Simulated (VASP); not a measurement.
# Si4Cl in VASP: further runs

Si4Cl is run at these levels: PBE+D3(BJ); tasks: single point.

Everything below comes from runs of VASP 6.6.1. Logs are shortened: lines on timing, memory, paths and dates and some standing lists are left out, and cuts for length are marked.

## (1) The cell of the first run

The cell holds a slab with vacuum, 5 atoms: a = 3.833 Å, b = 3.833 Å, c = 21.008 Å, α = 90.00°, β = 90.00°, γ = 120.00°.

## (2) Single point, PBE+D3(BJ), collinear spin

INCAR reads:

```
ALGO = Normal ; DIPOL = 0.5 0.5 0.333
EDIFF = 1E-6 ; ENCUT = 400
GGA = PE ; GGA_COMPAT = F
IDIPOL = 3 ; ISIF = 2
ISMEAR = 0 ; ISPIN = 2
IVDW = 12 ; LASPH = T
LCHARG = F ; LDIPOL = T
LORBIT = 11 ; LREAL = F
LWAVE = F ; MAGMOM = 0 0 0 0 1
NBANDS = 24 ; NELM = 200
NELMDL = -8 ; PREC = Accurate
SIGMA = 0.05
```

KPOINTS reads:

```
k-points
0
Gamma
  9 9 1
```

POSCAR reads:

```
Si4Cl
1.0
    3.8333442603      0.0000000000      0.0000000000
   -1.9166721302      3.3197735109      0.0000000000
    0.0000000000      0.0000000000     21.0083834853
Si Cl
4 1
Direct
    0.3333333333      0.6666666667      0.1904001801
    0.0000000000      0.0000000000      0.2276461739
    0.0000000000      0.0000000000      0.3452231042
    0.6666666667      0.3333333333      0.3764394101
    0.8333333333      1.0000000000      0.5239995497
```

Potentials or basis: VASP PAW PBE potentials, release 64 (Si, Cl).

The run is started by

```bash
$ cat potpaw_PBE.64/Si/POTCAR potpaw_PBE.64/Cl/POTCAR > POTCAR
$ mpirun -np 1 vasp_std > vasp.out
```

OUTCAR:

```text
EDIFF = 1E-6
   ENCUT = 400
   GGA = PE
   ISIF = 2
   ISMEAR = 0
   ISPIN = 2
   IVDW = 12
   LASPH = T
   LORBIT = 11
   LREAL = F
   NELM = 200
   NELMDL = -8
   PREC = Accurate
 IVDW          = 12

 ion  position               nearest neighbor table
   1  0.333  0.667  0.190-   2 2.35   2 2.35   2 2.35
   2  0.000  0.000  0.228-   1 2.35   1 2.35   1 2.35   3 2.47
   3  0.000  0.000  0.345-   4 2.31   4 2.31   4 2.31   2 2.47
   4  0.667  0.333  0.376-   3 2.31   3 2.31   3 2.31
   5  0.833  0.000  0.524-

  LATTYP: Found a hexagonal cell.
 ALAT       =     3.8333442603
 C/A-ratio  =     5.4804322437

  Lattice vectors:

 A1 = (   3.8333442603,   0.0000000000,   0.0000000000)
 A2 = (  -1.9166721302,   3.3197735109,   0.0000000000)
 A3 = (   0.0000000000,   0.0000000000,  21.0083834853)

Analysis of symmetry for initial positions (statically):
=====================================================================
 Subroutine PRICEL returns:
 Original cell was already a primitive cell.

 Routine SETGRP: Setting up the symmetry group for a
 hexagonal supercell.

 Subroutine GETGRP returns: Found  1 space group operations
 (whereof  1 operations were pure point group operations)
 out of a pool of 24 trial point group operations.

The static configuration has the point symmetry C_1 .

Analysis of symmetry for dynamics (positions and initial velocities):
=====================================================================
 Subroutine PRICEL returns:
 Original cell was already a primitive cell.

 Routine SETGRP: Setting up the symmetry group for a
 hexagonal supercell.

 Subroutine GETGRP returns: Found  1 space group operations
 (whereof  1 operations were pure point group operations)
 out of a pool of 24 trial point group operations.

The dynamic configuration has the point symmetry C_1 .

Analysis of structural, dynamic, and magnetic symmetry:
=====================================================================
 Subroutine PRICEL returns:
 Original cell was already a primitive cell.

 Routine SETGRP: Setting up the symmetry group for a
 hexagonal supercell.

 Subroutine GETGRP returns: Found  1 space group operations
 (whereof  1 operations were pure point group operations)
 out of a pool of 24 trial point group operations.

The overall configuration has the point symmetry C_1 .

 Subroutine INISYM returns: Found  1 space group operations
 (whereof  1 operations are pure point group operations),
 and found     1 'primitive' translations

----------------------------------------------------------------------------------------

                                     Primitive cell

  volume of cell :     267.3492

  direct lattice vectors                    reciprocal lattice vectors
     3.833344260  0.000000000  0.000000000     0.260868822  0.150612684  0.000000000
    -1.916672130  3.319773511  0.000000000     0.000000000  0.301225369  0.000000000
     0.000000000  0.000000000 21.008383485     0.000000000  0.000000000  0.047600045

  length of vectors
     3.833344260  3.833344260 21.008383485     0.301225369  0.301225369  0.047600045

  position of ions in fractional coordinates (direct lattice)
     0.333333333  0.666666667  0.190400180
     0.000000000  0.000000000  0.227646174
     0.000000000  0.000000000  0.345223104
     0.666666667  0.333333333  0.376439410
     0.833333333  0.000000000  0.523999550

  ion indices of the primitive-cell ions
   primitive index   ion index
                 1           1
                 2           2
                 3           3
                 4           4
                 5           5

----------------------------------------------------------------------------------------

 KPOINTS: k-points

Automatic generation of k-mesh.
 Grid dimensions read from file:
 generate k-points for:    9    9    1

 Generating k-lattice:
[... 41 lines left out ...]
  0.333333  0.111111  0.000000      2.000000
 -0.111111  0.444444  0.000000      2.000000
 [... further k-points ...]
   k-points           NKPTS =     41   k-points in BZ     NKDIM =     41   number of bands    NBANDS=     24
   number of dos      NEDOS =    301   number of ions     NIONS =      5
   total plane-waves  NPLWV = 109760
   dimension x,y,z NGX =    28 NGY =   28 NGZ =  140
   dimension x,y,z NGXF=    56 NGYF=   56 NGZF=  280
   ions per type =               4   1
   NGX,Y,Z   is equivalent  to a cutoff of  12.14, 12.14, 11.08 a.u.
   NGXF,Y,Z  is equivalent  to a cutoff of  24.29, 24.29, 22.16 a.u.
 SYSTEM =  unknown system
   PREC   = accura    normal or accurate (medium, high low for compatibility)
   ISTART =      0    job   : 0-new  1-cont  2-samecut
   ICHARG =      2    charge: 1-file 2-atom 10-const
   ISPIN  =      2    spin polarized calculation?
   LNONCOLLINEAR =      F non collinear calculations
   LSORBIT =      F    spin-orbit coupling
   LASPH  =      T    aspherical Exc in radial PAW
   ENCUT  =  400.0 eV  29.40 Ry    5.42 a.u.   6.25  6.25 34.26*2*pi/ulx,y,z
   NELM   =    200;   NELMIN=  2; NELMDL= -8     # of ELM steps
   EDIFF  = 0.1E-05   stopping-criterion for ELM
   LREAL  =      F    real-space projection
   EDIFFG = 0.1E-04   stopping-criterion for IOM
   NSW    =      0    number of steps for IOM
   IBRION =     -1    ionic relax: 0-MD 1-quasi-New 2-CG
   NFREE  =      0    steps in history (QN), initial steepest desc. (CG)
   ISIF   =      2    stress and relaxation
   ISYM   =      2    0-nonsym 1-usesym 2-fastsym
   POTIM  = 0.5000    time-step for ionic-motion
   TEBEG  =    0.0;   TEEND  =   0.0 temperature during run
   PSTRESS=    0.0 pullay stress
   NELECT =      23.0000    total number of electrons
   NUPDOWN=      -1.0000    fix difference up-down
   EMIN   =  10.00;   EMAX   =-10.00  energy-range for DOS
   EFERMI =   0.00;   METHOD = LEGACY
   ISMEAR =     0;   SIGMA  =   0.05  broadening in eV -4-tet -1-fermi 0-gaus
   EFERMI_NEDOS =   21; number of points for ismear=-14 and -15
   IALGO  =     38    algorithm
   IMIX   =      4    mixing-type and parameters
     AMIX     =   0.40;   BMIX     =  1.00
     AMIX_MAG =   1.60;   BMIX_MAG =  1.00
  volume/ion in A,a.u.               =      53.47       360.83
  Fermi-wavevector in a.u.,A,eV,Ry     =   0.722700  1.365704  7.106251  0.522295
  Thomas-Fermi vector in A             =   1.812729
   LORBIT       =     11    0 simple, 1 ext, 2 COOP (PROOUT), +10 PAW based schemes
   GGA     = PE    functional components
   LHFCALC =     F    Hartree Fock is set to
   AEXX    =    0.0000 exact exchange contribution
   IVDW    =    12    specifies the selected vdW correction
   LEPSILON=     F    determine dielectric tensor
   LRPA    =     F    only Hartree local field effects (RPA)
 spin polarized calculation
 Gauss-broadening in eV      SIGMA  =   0.05
  energy-cutoff  :      400.00
  volume of cell :      267.35
 maximum number of plane-waves:      4893
 NGX is ok and might be reduce to    28

 dipolmoment           0.000000      0.000000     -0.004595 electrons x Angstroem

 number of electron      23.0000001 magnetization       0.9979064

 dipolmoment           0.000000      0.000000      0.219433 electrons x Angstroem

 Free energy of the ion-electron system (eV)
  ---------------------------------------------------
  ext. energy  EPLUGINS =         0.00000000
  ---------------------------------------------------
  free energy    TOTEN  =       -20.86347372 eV

  energy without entropy =      -20.85722922  energy(sigma->0) =      -20.86035147

 E-fermi :  -2.1910     XC(G=0):  -4.4464

 val. band max:       -2.1984374621   @ k =   0.3333  -0.1111   0.0000
 cond. band min:      -2.1869370625   @ k =  -0.4444   0.4444   0.0000
 fundamental gap:      0.0115003995
 Fermi energy:        -2.1910127538

 spin component 1

 k-point     1 :       0.0000    0.0000    0.0000
  band No.  band energies     occupation
      1     -15.4134      1.00000
      2     -13.5788      1.00000
      3     -12.3950      1.00000
      4      -7.2359      1.00000
      5      -4.0664      1.00000
      6      -3.1832      1.00000
[... 613 lines left out ...]
     22       5.4969      0.00000
     23       5.9082      0.00000

 [... further k-points ...]

 spin component 2

 k-point     1 :       0.0000    0.0000    0.0000
  band No.  band energies     occupation
      1     -14.7949      1.00000
      2     -13.5321      1.00000
      3     -12.3136      1.00000
      4      -7.1067      1.00000
      5      -3.8149      1.00000
      6      -3.1554      1.00000
[... 613 lines left out ...]
     22       5.6154      0.00000
     23       6.0127      0.00000

 [... further k-points ...]

 [bands above 23 left out]

------------------------ aborting loop because EDIFF is reached ----------------------------------------

 vacuum level on the upper side and lower side of the slab       (xc-potential included)         1.517        -1.515

 Edisp (eV)   -1.18919

 E8    (eV) :    -0.5026

  FORCE on cell =-STRESS in cart. coord.  units (eV):
  Direction    XX          YY          ZZ          XY          YZ          ZX
  --------------------------------------------------------------------------------------
  -------------------------------------------------------------------------------------
  Total      -0.87915    -0.98037    -3.58289     0.09265     0.27979    -0.58246
  in kB      -5.26861    -5.87516   -21.47166     0.55523     1.67673    -3.49058
  external pressure =      -10.87 kB  Pullay stress =        0.00 kB

 VOLUME and BASIS-vectors are now :
 -----------------------------------------------------------------------------
  energy-cutoff  :      400.00
  volume of cell :      267.35
      direct lattice vectors                 reciprocal lattice vectors
     3.833344260  0.000000000  0.000000000     0.260868822  0.150612684  0.000000000
    -1.916672130  3.319773511  0.000000000     0.000000000  0.301225369  0.000000000
     0.000000000  0.000000000 21.008383485     0.000000000  0.000000000  0.047600045

 POSITION                                       TOTAL-FORCE (eV/Angst)
 -----------------------------------------------------------------------------------
     -0.00000      2.21318      4.00000         0.008240     -0.002352      0.464533
      0.00000      0.00000      4.78248         0.015375     -0.001886     -0.260489
      0.00000      0.00000      7.25258        -0.014713      0.010644     -0.016761
      1.91667      1.10659      7.90838         0.155900     -0.094004      0.643871
      3.19445      0.00000     11.00838        -0.164801      0.087597     -0.831153
 -----------------------------------------------------------------------------------
    total drift:                                0.000120     -0.000008     -0.000068

  FREE ENERGIE OF THE ION-ELECTRON SYSTEM (eV)
  ---------------------------------------------------
  free  energy   TOTEN  =       -22.0526613556 eV

  energy  without entropy=      -22.0464168493  energy(sigma->0) =      -22.04953910

 vacuum level on the upper side and lower side of the slab         5.902         2.780

 total charge

# of ion       s       p       d       tot
------------------------------------------
    1        0.801   0.848   0.000   1.649
    2        0.769   0.889   0.000   1.659
    3        0.767   0.916   0.000   1.683
    4        0.801   0.832   0.000   1.634
    5        1.620   3.315   0.000   4.935
--------------------------------------------------
tot          4.758   6.801   0.000  11.559

 magnetization (x)

# of ion       s       p       d       tot
------------------------------------------
    1        0.020   0.100   0.000   0.120
    2        0.000   0.002   0.000   0.002
    3        0.003   0.018   0.000   0.021
    4       -0.001  -0.012   0.000  -0.013
    5        0.009   0.463   0.000   0.472
--------------------------------------------------
tot          0.032   0.570   0.000   0.602
```

Wall time 32 min (1 thread of Intel Xeon 8259CL, shared host); peak memory 0.57 GiB.

Results:

- Free energy: -22.0527 eV
- Largest force: 0.852 eV/Å
- Band gap on the k mesh: zero (filled and empty bands overlap)
- Net moment: 1.00 μB per cell
- Site moments: Si +0.12, +0.00, +0.02, -0.01; Cl +0.47 μB
- Valence electrons inside the program's atomic spheres: Si 1.65, 1.66, 1.68, 1.63; Cl 4.93
- Dispersion energy per atom: -0.238 eV

Forces in eV/Å, atoms in the order of the input:
```
Si   0.008 -0.002  0.465
Si   0.015 -0.002 -0.260
Si  -0.015  0.011 -0.017
Si   0.156 -0.094  0.644
Cl  -0.165  0.088 -0.831
```

## (3) Single point, PBE+D3(BJ), collinear spin

INCAR reads:

```
SYSTEM = Si4Cl
PREC = Accurate
ENCUT = 400
EDIFF = 1E-6
ISMEAR = 0
SIGMA = 0.05
LREAL = .FALSE.
LASPH = .TRUE.
NELM = 200
ALGO = Normal
ISIF = 2
LWAVE = .FALSE.
LCHARG = .FALSE.
ISPIN = 2
MAGMOM = 0 0 0 0 1
LORBIT = 11
LDIPOL = .TRUE.
IDIPOL = 3
DIPOL = 0.5 0.5 0.333
GGA = PE
IVDW = 12
NBANDS = 24
GGA_COMPAT = .FALSE.
NELMDL = -8
```

KPOINTS reads:

```
Automatic mesh
0
G
  9 9 1
  0 0 0
```

Edit POSCAR of step 2 so:

```diff
@@ -12,2 +12,2 @@
     0.6666666667      0.3333333333      0.3764394101
-    0.8333333333      1.0000000000      0.5239995497
+    1.1666666667      0.6666666667      0.5239995497
```

Potentials or basis: VASP PAW PBE potentials, release 64 (Si, Cl).

The run is started by

```bash
$ cat potpaw_PBE.64/Si/POTCAR potpaw_PBE.64/Cl/POTCAR > POTCAR
$ mpirun -np 1 vasp_std > vasp.out
```

It took 35 min on 1 thread of Intel Xeon 8259CL, shared host; peak memory 0.57 GiB.

The run converged. Its results:

- Free energy: -22.0713 eV
- Largest force: 0.873 eV/Å
- Band gap on the k mesh: zero (filled and empty bands overlap)
- Net moment: 1.00 μB per cell
- Site moments: Si +0.12, +0.00, +0.02, -0.01; Cl +0.47 μB
- Valence electrons inside the program's atomic spheres: Si 1.65, 1.66, 1.69, 1.63; Cl 4.93
- Dispersion energy per atom: -0.238 eV

Forces on the atoms (eV/Å):
```
Si   0.001  0.005  0.461
Si   0.011  0.010 -0.240
Si  -0.037 -0.014 -0.051
Si   0.160  0.089  0.687
Cl  -0.135 -0.091 -0.857
```

Levels at points of the mesh, in eV from the Fermi level:
Spin up:
```tsv
k point	band 8	band 9	band 10	band 11	band 12	band 13	band 14	band 15	band 16	band 17
(0.00, 0.00, 0.00)	-0.74	-0.45	-0.41	-0.21	-0.21	1.49	2.55	2.83	3.23	3.25
```
Spin down:
| k point | band 9 | band 10 | band 11 | band 12 | band 13 | band 14 |
| --- | --- | --- | --- | --- | --- | --- |
| (0.00, 0.00, 0.00) | -0.14 | -0.14 | 0.27 | 0.31 | 1.60 | 2.61 |
